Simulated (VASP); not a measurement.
Set up this calculation in VASP 6.6.1, as the native input.

* Task: single point
* Functional: LDA
* Potentials or basis: VASP PAW LDA potentials, release 64 (Ga_d, N)
* Cutoff: 600 eV
* k mesh: 17 × 17 × 17
* Occupations: fermi-dirac, width 0.05 eV
* Spin: no spin polarisation
* Dipole correction: no
* Further INCAR settings: ALGO = Normal; EDIFF = 1e-06; NBANDS = 16

The structure of GaN (zincblende type) lies in POSCAR:

```
GaN
1.0
    0.0000000000      2.2275739829      2.2275739829
    2.2275739829      0.0000000000      2.2275739829
    2.2275739829      2.2275739829      0.0000000000
Ga N
1 1
Direct
    0.0000000000      0.0000000000      0.0000000000
    0.2500000000      0.2500000000      0.2500000000
```

The input as run:

INCAR

```
  PREC = Accurate
  ENCUT = 600
  EDIFF = 1E-6
  ISMEAR = -1
  SIGMA = 0.05
  LREAL = False
  LASPH = True
  NELM = 120
  ALGO = Normal
  ISIF = 2
  LWAVE = False
  LCHARG = False
  NBANDS = 16
  GGA_COMPAT = False
```

KPOINTS

```
regular mesh
0
Gamma
  17 17 17
```

Potentials or basis: VASP PAW LDA potentials, release 64 (Ga_d, N).

Launch:

```sh
$ cat potpaw_LDA.64/Ga_d/POTCAR potpaw_LDA.64/N/POTCAR > POTCAR
$ mpirun -np 1 vasp_std > vasp.out
```

Results of the run:

```yaml
Pressure: 1.1 GPa
Band_gap_on_the_k_mesh: 1.97 eV
```

Caveat: an odd mesh through Γ misses points on the zone boundary, where band edges can lie.

Run time: 2.5 min on 1 thread of Intel Xeon 8481C, on a shared host, peak memory 0.19 GiB.
